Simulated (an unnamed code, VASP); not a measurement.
# One calculation of Ti3Sn, two programs

File INCAR:

```
  PREC = Accurate
  ENCUT = 500
  EDIFF = 1E-7
  ISMEAR = 0
  SIGMA = 0.1
  LREAL = F
  LASPH = T
  NELM = 120
  ALGO = Normal
  ISIF = 3
  LWAVE = F
  LCHARG = F
  IBRION = 2
  NSW = 100
  EDIFFG = -0.05
  GGA_COMPAT = F
  NELMIN = 4
```

Contents of KPOINTS:

```
Automatic mesh
0
Gamma
  6 6 4
```

The input POSCAR:

```
Ti3Sn
1.0
    5.9121820850      0.0000000000      0.0000000000
   -2.9560910425      5.1200998774      0.0000000000
    0.0000000000      0.0000000000      4.7562220000
Ti Sn
6 2
Direct
    0.1642510000      0.3285020000      0.7500000000
    0.6714980000      0.8357490000      0.7500000000
    0.1642510000      0.8357490000      0.7500000000
    0.8357490000      0.6714980000      0.2500000000
    0.3285020000      0.1642510000      0.2500000000
    0.8357490000      0.1642510000      0.2500000000
    0.6666666700      0.3333333300      0.7500000000
    0.3333333300      0.6666666700      0.2500000000
```

Input for the unnamed code:

```yaml
crystal:
  lattice:
    - [5.912182085, 0.0, 0.0]
    - [-2.9560910425, 5.1200998774, 0.0]
    - [0.0, 0.0, 4.756222]
  atoms:
    - { symbol: Ti, position: [0.164251, 0.328502, 0.75] }
    - { symbol: Ti, position: [0.671498, 0.835749, 0.75] }
    - { symbol: Ti, position: [0.164251, 0.835749, 0.75] }
    - { symbol: Ti, position: [0.835749, 0.671498, 0.25] }
    - { symbol: Ti, position: [0.328502, 0.164251, 0.25] }
    - { symbol: Ti, position: [0.835749, 0.164251, 0.25] }
    - { symbol: Sn, position: [0.66666667, 0.33333333, 0.75] }
    - { symbol: Sn, position: [0.33333333, 0.66666667, 0.25] }
basis:
  ecutwfc: 420
kpoints:
  mp_grid: { grid: [6, 6, 4] }
hamiltonian:
  xc: lda
scf:
  occupations: { method: gaussian, width: 0.1 }
output:
  forces: true
  stress: true
  eigenvalues: true
relax:
  adjacent_minimum: "off"
  f_tol: 0.05
  max_steps: 80
  cell: { stress_tol: 0.5 }
```

Alike in both runs: task relaxation of cell and atoms; functional LDA; k mesh 6 × 6 × 4; occupations gaussian, width 0.1 eV; no spin polarisation.

```csv
,VASP,unnamed code
version,VASP 6.6.1,unnamed code
potentials or method,"VASP PAW LDA potentials, release 64 (Ti_sv, Sn_d)","scalar-relativistic, plane waves, PAW"
plane-wave cutoff (eV),500,420
valence electrons in the cell,100,100
```

|  | VASP | unnamed code | unnamed code less VASP |
| --- | --- | --- | --- |
| gap on the k mesh at the Fermi level, each at its own relaxed structure (eV) | none | none | - |
| relaxed volume (Å³/atom) | 16.83 | 16.78 | -0.044 |
| relaxed length of the cell vector where the two differ most in proportion (Å) | 4.647 | 4.642 | -0.0048 |

LDA's correlation is that of Perdew and Zunger in VASP and of Perdew and Wang (1992) in the unnamed code. A gap of «none» marks a metal or a gap that the smearing closes.

Run times:

- unnamed code: 48 s of wall time on 2 threads of an AMD EPYC (Zen 3), started by `dft run input.yaml --threads 2 --pin off --max-ram 5120MiB --backend cpu --events-out ev --progress --plain --runs-dir out`.

Each time is that of a single run on a host shared with other jobs, which can slow it. The unnamed code's time covers its whole relaxation, of 5 steps. The unnamed code was a development build. These times show the scale of the cost.
